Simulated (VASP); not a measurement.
# Al14Ag in VASP: single point with PBE

Aim: the single point of Al14Ag with PBE.

Program: VASP 6.6.1. These are calculated values, not measurements. Logs are shortened: lines on timing, memory, paths and dates and some standing lists are left out, and cuts for length are marked.

## Step 1: The cell of the first run

The cell holds a slab with vacuum, 15 atoms: a = 4.949 Å, b = 4.949 Å, c = 21.332 Å, α = 90.00°, β = 90.00°, γ = 120.00°.

## Step 2: Single point, PBE

INCAR

```
ALGO = Normal
DIPOL = 0.5 0.5 0.500
EDIFF = 1E-6
ENCUT = 400
GGA = PE
GGA_COMPAT = F
IDIPOL = 3
ISIF = 2
ISMEAR = 1
LASPH = T
LCHARG = F
LDIPOL = T
LREAL = F
LWAVE = F
NBANDS = 40
NELM = 120
NELMDL = -8
PREC = Accurate
SIGMA = 0.1
```

KPOINTS

```
k-points
0
Gamma
  6 6 1
```

POSCAR

```
Al14Ag
1.0
    4.2859434061      2.4744905793      0.0000000000
   -4.2859434061      2.4744905793      0.0000000000
    0.0000000000      0.0000000000     21.3318960504
Al Ag
14 1
Direct
    0.0000000000      0.0000000000      0.2768549248
    0.3333333333      0.6666666667      0.2769062332
    0.6666666667      0.3333333333      0.2769062332
    0.3333566759      1.0000000000      0.3882067683
    0.6666433241      0.6666433241      0.3882067683
    0.0000000000      0.3333566759      0.3882067683
    0.6678860151      1.0000000000      0.4995946838
    0.0000000000      0.6678860151      0.4995946838
    0.3321139849      0.3321139849      0.4995946838
    0.3333333333      0.6666666667      0.6119537985
    0.6666666667      0.3333333333      0.6119537985
    0.3303357182      1.0000000000      0.7238405963
    0.6696642818      0.6696642818      0.7238405963
    0.0000000000      0.3303357182      0.7238405963
    0.0000000000      0.0000000000      0.6104847300
```

Potentials or basis: VASP PAW PBE potentials, release 64 (Al, Ag).

Run with:

```
$ cat potpaw_PBE.64/Al/POTCAR potpaw_PBE.64/Ag/POTCAR > POTCAR
$ mpirun -np 1 vasp_std > vasp.out
```

OUTCAR:

```text
EDIFF = 1E-6
   ENCUT = 400
   GGA = PE
   ISIF = 2
   ISMEAR = 1
   LASPH = T
   LREAL = F
   NELM = 120
   NELMDL = -8
   PREC = Accurate

 ion  position               nearest neighbor table
   1  0.000  0.000  0.277-   2 2.86   3 2.86   3 2.86   2 2.86   3 2.86   2 2.86   4 2.89   6 2.89
                             5 2.89
   2  0.333  0.667  0.277-   3 2.86   3 2.86   3 2.86   1 2.86   1 2.86   1 2.86   4 2.89   6 2.89
                             5 2.89
   3  0.667  0.333  0.277-   2 2.86   2 2.86   2 2.86   1 2.86   1 2.86   1 2.86   6 2.89   4 2.89
                             5 2.89
   4  0.333  0.000  0.388-   5 2.86   5 2.86   6 2.86   6 2.86   6 2.86   5 2.86   9 2.89   8 2.89
                             2 2.89   3 2.89   1 2.89   7 2.90
   5  0.667  0.667  0.388-   4 2.86   6 2.86   4 2.86   6 2.86   4 2.86   6 2.86   7 2.89   8 2.89
                             2 2.89   3 2.89   1 2.89   9 2.90
   6  0.000  0.333  0.388-   5 2.86   5 2.86   4 2.86   4 2.86   4 2.86   5 2.86   9 2.89   7 2.89
                             3 2.89   2 2.89   1 2.89   8 2.90
   7  0.668  0.000  0.500-   8 2.85   9 2.85   9 2.86   8 2.86   8 2.86   9 2.86  15 2.88   5 2.89
                             6 2.89   4 2.90  11 2.91  10 2.91
   8  0.000  0.668  0.500-   7 2.85   9 2.85   9 2.86   7 2.86   7 2.86   9 2.86  15 2.88   5 2.89
                             4 2.89   6 2.90  10 2.91  11 2.91
   9  0.332  0.332  0.500-   8 2.85   7 2.85   7 2.86   8 2.86   8 2.86   7 2.86  15 2.88   6 2.89
                             4 2.89   5 2.90  11 2.91  10 2.91
  10  0.333  0.667  0.612-  11 2.86  11 2.86  11 2.86  15 2.86  15 2.86  15 2.86  12 2.91  14 2.91
                            13 2.91   8 2.91   7 2.91   9 2.91
  11  0.667  0.333  0.612-  10 2.86  10 2.86  10 2.86  15 2.86  15 2.86  15 2.86  14 2.91  12 2.91
                            13 2.91   7 2.91   8 2.91   9 2.91
  12  0.330  0.000  0.724-  14 2.83  13 2.83  13 2.87  14 2.87  14 2.87  13 2.87  10 2.91  11 2.91
                            15 2.92
  13  0.670  0.670  0.724-  12 2.83  14 2.83  12 2.87  14 2.87  12 2.87  14 2.87  10 2.91  11 2.91
                            15 2.92
  14  0.000  0.330  0.724-  12 2.83  13 2.83  13 2.87  12 2.87  12 2.87  13 2.87  11 2.91  10 2.91
                            15 2.92
  15  0.000  0.000  0.610-  10 2.86  11 2.86  11 2.86  10 2.86  11 2.86  10 2.86   7 2.88   8 2.88
                             9 2.88  12 2.92  14 2.92  13 2.92

  LATTYP: Found a hexagonal cell.
 ALAT       =     4.9489811585
 C/A-ratio  =     4.3103611364

  Lattice vectors:

 A1 = (   4.2859434061,   2.4744905793,   0.0000000000)
 A2 = (  -4.2859434061,   2.4744905793,   0.0000000000)
 A3 = (   0.0000000000,   0.0000000000,  21.3318960504)

Analysis of symmetry for initial positions (statically):
=====================================================================
 Subroutine PRICEL returns:
 Original cell was already a primitive cell.

 Routine SETGRP: Setting up the symmetry group for a
 hexagonal supercell.

 Subroutine GETGRP returns: Found  6 space group operations
 (whereof  6 operations were pure point group operations)
 out of a pool of 24 trial point group operations.

The static configuration has the point symmetry C_3v.

Analysis of symmetry for dynamics (positions and initial velocities):
=====================================================================
 Subroutine PRICEL returns:
 Original cell was already a primitive cell.

 Routine SETGRP: Setting up the symmetry group for a
 hexagonal supercell.

 Subroutine GETGRP returns: Found  6 space group operations
 (whereof  6 operations were pure point group operations)
 out of a pool of 24 trial point group operations.

The dynamic configuration has the point symmetry C_3v.

 Subroutine INISYM returns: Found  6 space group operations
 (whereof  6 operations are pure point group operations),
 and found     1 'primitive' translations

----------------------------------------------------------------------------------------

                                     Primitive cell

  volume of cell :     452.4720

  direct lattice vectors                    reciprocal lattice vectors
     4.285943406  2.474490579  0.000000000     0.116660430  0.202061792  0.000000000
    -4.285943406  2.474490579  0.000000000    -0.116660430  0.202061792  0.000000000
     0.000000000  0.000000000 21.331896050     0.000000000  0.000000000  0.046878158

  length of vectors
     4.948981159  4.948981159 21.331896050     0.233320860  0.233320860  0.046878158

  position of ions in fractional coordinates (direct lattice)
     0.000000000  0.000000000  0.276854925
     0.333333333  0.666666667  0.276906233
     0.666666667  0.333333333  0.276906233
     0.333356676  1.000000000  0.388206768
     0.666643324  0.666643324  0.388206768
     1.000000000  0.333356676  0.388206768
     0.667886015  1.000000000  0.499594684
     1.000000000  0.667886015  0.499594684
     0.332113985  0.332113985  0.499594684
     0.333333333  0.666666667  0.611953798
     0.666666667  0.333333333  0.611953798
     0.330335718  1.000000000  0.723840596
     0.669664282  0.669664282  0.723840596
     1.000000000  0.330335718  0.723840596
     0.000000000  0.000000000  0.610484730

  ion indices of the primitive-cell ions
   primitive index   ion index
                 1           1
                 2           2
                 3           3
                 4           4
                 5           5
                 6           6
                 7           7
                 8           8
                 9           9
                10          10
                11          11
                12          12
                13          13
                14          14
                15          15

----------------------------------------------------------------------------------------

 KPOINTS: k-points

Automatic generation of k-mesh.
 Grid dimensions read from file:
 generate k-points for:    6    6    1

 Generating k-lattice:

  Cartesian coordinates                     Fractional coordinates (reciprocal lattice)
     0.019443405  0.033676965  0.000000000     0.166666667  0.000000000  0.000000000
    -0.019443405  0.033676965  0.000000000     0.000000000  0.166666667  0.000000000
     0.000000000  0.000000000  0.046878158     0.000000000  0.000000000  1.000000000

  Length of vectors
     0.038886810  0.038886810  0.046878158

  Shift w.r.t. Gamma in fractional coordinates (k-lattice)
     0.000000000  0.000000000  0.000000000

 Subroutine IBZKPT returns following result:
 ===========================================

 Found      7 irreducible k-points:

 Following reciprocal coordinates:
            Coordinates               Weight
  0.000000  0.000000  0.000000      1.000000
  0.166667  0.000000  0.000000      6.000000
  0.333333 -0.000000  0.000000      6.000000
  0.500000  0.000000  0.000000      3.000000
  0.166667  0.166667  0.000000      6.000000
  0.333333  0.166667  0.000000     12.000000
  0.333333  0.333333  0.000000      2.000000
   k-points           NKPTS =      7   k-points in BZ     NKDIM =      7   number of bands    NBANDS=     40
   number of dos      NEDOS =    301   number of ions     NIONS =     15
   total plane-waves  NPLWV = 143360
   dimension x,y,z NGX =    32 NGY =   32 NGZ =  140
   dimension x,y,z NGXF=    64 NGYF=   64 NGZF=  280
   ions per type =              14   1
   NGX,Y,Z   is equivalent  to a cutoff of  10.75, 10.75, 10.91 a.u.
   NGXF,Y,Z  is equivalent  to a cutoff of  21.50, 21.50, 21.82 a.u.
 SYSTEM =  unknown system
   PREC   = accura    normal or accurate (medium, high low for compatibility)
   ISTART =      0    job   : 0-new  1-cont  2-samecut
   ICHARG =      2    charge: 1-file 2-atom 10-const
   ISPIN  =      1    spin polarized calculation?
   LNONCOLLINEAR =      F non collinear calculations
   LSORBIT =      F    spin-orbit coupling
   LASPH  =      T    aspherical Exc in radial PAW
   ENCUT  =  400.0 eV  29.40 Ry    5.42 a.u.   8.07  8.07 34.79*2*pi/ulx,y,z
   NELM   =    120;   NELMIN=  2; NELMDL= -8     # of ELM steps
   EDIFF  = 0.1E-05   stopping-criterion for ELM
   LREAL  =      F    real-space projection
   EDIFFG = 0.1E-04   stopping-criterion for IOM
   NSW    =      0    number of steps for IOM
   IBRION =     -1    ionic relax: 0-MD 1-quasi-New 2-CG
   NFREE  =      0    steps in history (QN), initial steepest desc. (CG)
   ISIF   =      2    stress and relaxation
   ISYM   =      2    0-nonsym 1-usesym 2-fastsym
   POTIM  = 0.5000    time-step for ionic-motion
   TEBEG  =    0.0;   TEEND  =   0.0 temperature during run
   PSTRESS=    0.0 pullay stress
   NELECT =      53.0000    total number of electrons
   NUPDOWN=      -1.0000    fix difference up-down
   EMIN   =  10.00;   EMAX   =-10.00  energy-range for DOS
   EFERMI =   0.00;   METHOD = LEGACY
   ISMEAR =     1;   SIGMA  =   0.10  broadening in eV -4-tet -1-fermi 0-gaus
   EFERMI_NEDOS =   21; number of points for ismear=-14 and -15
   IALGO  =     38    algorithm
   IMIX   =      4    mixing-type and parameters
     AMIX     =   0.40;   BMIX     =  1.00
     AMIX_MAG =   1.60;   BMIX_MAG =  1.00
  volume/ion in A,a.u.               =      30.16       203.56
  Fermi-wavevector in a.u.,A,eV,Ry     =   0.801007  1.513683  8.729661  0.641612
  Thomas-Fermi vector in A             =   1.908411
   LORBIT       =      0    0 simple, 1 ext, 2 COOP (PROOUT), +10 PAW based schemes
   GGA     = PE    functional components
   LHFCALC =     F    Hartree Fock is set to
   AEXX    =    0.0000 exact exchange contribution
   IVDW    =     0    specifies the selected vdW correction
   LEPSILON=     F    determine dielectric tensor
   LRPA    =     F    only Hartree local field effects (RPA)
 non-spin polarized calculation
 Methfessel and Paxton  Order N= 1 SIGMA  =   0.10
  energy-cutoff  :      400.00
  volume of cell :      452.47
 maximum number of plane-waves:      8248
   NGX = 17   NGY = 17   NGZ = 69

 dipolmoment           0.000000      0.000000      0.265744 electrons x Angstroem

 number of electron      52.9999988 magnetization

 dipolmoment           0.000000      0.000000     -0.008786 electrons x Angstroem

 Free energy of the ion-electron system (eV)
  ---------------------------------------------------
  ext. energy  EPLUGINS =         0.00000000
  ---------------------------------------------------
  free energy    TOTEN  =       -52.96421659 eV

  energy without entropy =      -52.97622006  energy(sigma->0) =      -52.96821775

 E-fermi :   2.5989     XC(G=0):  -6.5787

 val. band max:        2.5569866944   @ k =   0.1667   0.0000   0.0000
 cond. band min:       2.7000701936   @ k =   0.3333   0.1667   0.0000
 fundamental gap:      0.1430834992
 Fermi energy:         2.5989167030

 k-point     1 :       0.0000    0.0000    0.0000
  band No.  band energies     occupation
      1      -8.0336      2.00000
      2      -7.2542      2.00000
      3      -6.2930      2.00000
      4      -4.8710      2.00000
      5      -3.6536      2.00000
      6      -3.3539      2.00000
[... 30 lines left out ...]
     37       4.0029     -0.00000
     38       4.8237      0.00000
[... 244 lines left out ...]
     37       5.7218      0.00000
     38       5.7218      0.00000
 [bands above 38 left out]

------------------------ aborting loop because EDIFF is reached ----------------------------------------

 vacuum level on the upper side and lower side of the slab       (xc-potential included)        -0.413        -0.331

  FORCE on cell =-STRESS in cart. coord.  units (eV):
  Direction    XX          YY          ZZ          XY          YZ          ZX
  --------------------------------------------------------------------------------------
  -------------------------------------------------------------------------------------
  Total       -5.1226990     -5.1226990     -0.4153577      0.0000000      0.0000000      0.0000000
  in kB      -18.1391833    -18.1391833     -1.4707578      0.0000000      0.0000000      0.0000000
  external PRESSURE =     -12.5830415 kB  Pullay stress =       0.0000000 kB

 VOLUME and BASIS-vectors are now :
 -----------------------------------------------------------------------------
  energy-cutoff  :      400.00
  volume of cell :      452.47
      direct lattice vectors                 reciprocal lattice vectors
     4.285943406  2.474490579  0.000000000     0.116660430  0.202061792  0.000000000
    -4.285943406  2.474490579  0.000000000    -0.116660430  0.202061792  0.000000000
     0.000000000  0.000000000 21.331896050     0.000000000  0.000000000  0.046878158

 POSITION                                       TOTAL-FORCE (eV/Angst)
 -----------------------------------------------------------------------------------
      0.00000      0.00000      5.90584         0.000000      0.000000      0.003759
     -1.42865      2.47449      5.90693         0.000000      0.000000      0.005522
      1.42865      2.47449      5.90693         0.000000      0.000000      0.005522
      1.42875      0.82489      8.28119         0.003084      0.001781     -0.027571
      0.00000      3.29921      8.28119         0.000000     -0.003562     -0.027571
     -1.42875      0.82489      8.28119        -0.003084      0.001781     -0.027571
      2.86252      1.65268     10.65730        -0.014053     -0.008114      0.041073
     -2.86252      1.65268     10.65730         0.014053     -0.008114      0.041073
      0.00000      1.64363     10.65730         0.000000      0.016227      0.041073
     -1.42865      2.47449     13.05413        -0.000000     -0.000000      0.026794
      1.42865      2.47449     13.05413         0.000000      0.000000      0.026794
      1.41580      0.81741     15.44089         0.017642      0.010185     -0.043123
      0.00000      3.31416     15.44089         0.000000     -0.020371     -0.043123
     -1.41580      0.81741     15.44089        -0.017642      0.010185     -0.043123
      0.00000      0.00000     13.02280        -0.000000     -0.000000      0.020477
 -----------------------------------------------------------------------------------
    total drift:                                0.000000      0.000000     -0.000275

  FREE ENERGIE OF THE ION-ELECTRON SYSTEM (eV)
  ---------------------------------------------------
  free  energy   TOTEN  =       -52.9642165910 eV

  energy  without entropy=      -52.9762200633  energy(sigma->0) =      -52.96821775

 vacuum level on the upper side and lower side of the slab         6.374         6.449
```

Wall time 3.9 min (1 thread of Intel Xeon 8481C, shared host); peak memory 0.39 GiB.

What came out:

```yaml
Free_energy: -52.9642 eV
Largest_force: 0.048 eV/Å
Band_gap_on_the_k_mesh: zero (an odd number of electrons rules out a gap without spin polarisation)
```

Forces on the atoms (eV/Å):
```
Al   0.000  0.000  0.004
Al   0.000  0.000  0.006
Al   0.000  0.000  0.006
Al   0.003  0.002 -0.028
Al   0.000 -0.004 -0.028
Al  -0.003  0.002 -0.028
Al  -0.014 -0.008  0.041
Al   0.014 -0.008  0.041
Al   0.000  0.016  0.041
Al   0.000  0.000  0.027
Al   0.000  0.000  0.027
Al   0.018  0.010 -0.043
Al   0.000 -0.020 -0.043
Al  -0.018  0.010 -0.043
Ag   0.000  0.000  0.020
```

The gap in the log of VASP goes by the Fermi energy; the results here count the filled bands.